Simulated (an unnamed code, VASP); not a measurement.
**One calculation of Al2Ru, two programs**

```xyz
6
Lattice="0.0000 3.9876 4.3851 2.3506 0.0000 4.3851 2.3506 3.9876 0.0000" Properties=species:S:1:pos:R:3 pbc="T T T"
Al    1.1753    0.6296    2.1925
Al    1.1753    3.3580    2.1925
Al    2.3506    1.3642    4.3851
Al    2.3506    6.6111    4.3851
Ru    3.5259    5.9815    6.6651
Ru    2.3506    3.9876    4.3851
```

Alike in both runs: task single point; functional PBEsol; k mesh 10 × 10 × 10; occupations gaussian, width 0.03 eV; no spin polarisation.

|  | VASP | unnamed code |
| --- | --- | --- |
| version | VASP 6.6.1 | unnamed code |
| potentials or method | VASP PAW PBE potentials, release 64 (Al, Ru_pv) | scalar-relativistic, plane waves, PAW |
| plane-wave cutoff (eV) | 500 | 420 |
| valence electrons in the cell | 40 | 44 |

The unnamed code gave:

* gap on the k mesh at the Fermi level (eV): 0.03
* least direct gap on the mesh (eV): 1.08
* pressure (GPa): 0.4
* traceless stress, the component that is largest in VASP (GPa): 0.24
* rms of the force components (eV/Å): 0.378

Task: What did VASP give for the same quantities?

Result: gap on the k mesh at the Fermi level (eV): 0.03; least direct gap on the mesh (eV): 1.08; pressure (GPa): 0.4; traceless stress, the component that is largest in VASP (GPa): 0.27; rms of the force components (eV/Å): 0.381.

VASP's potentials were made for PBE, not for PBEsol. Atom by atom the forces differ by 0.003 eV/Å (rms over components). The functional is the same, so the differences come from potentials, cutoffs and numerics. VASP's potentials hold 40 valence electrons a cell and the unnamed code's 44, so a difference there can come from the potentials and not from the codes.

Run times:

- unnamed code: 50 s of wall time on 1 thread of an Arm Neoverse V2, started by `dft run input.yaml --threads 1 --pin off --max-ram 2560MiB --backend cpu --events-out ev --progress --plain --runs-dir out`.

Each time is that of a single run on a host shared with other jobs, which can slow it. A run may also have computed things that aren't shown. The unnamed code was a development build. These times show the scale of the cost.
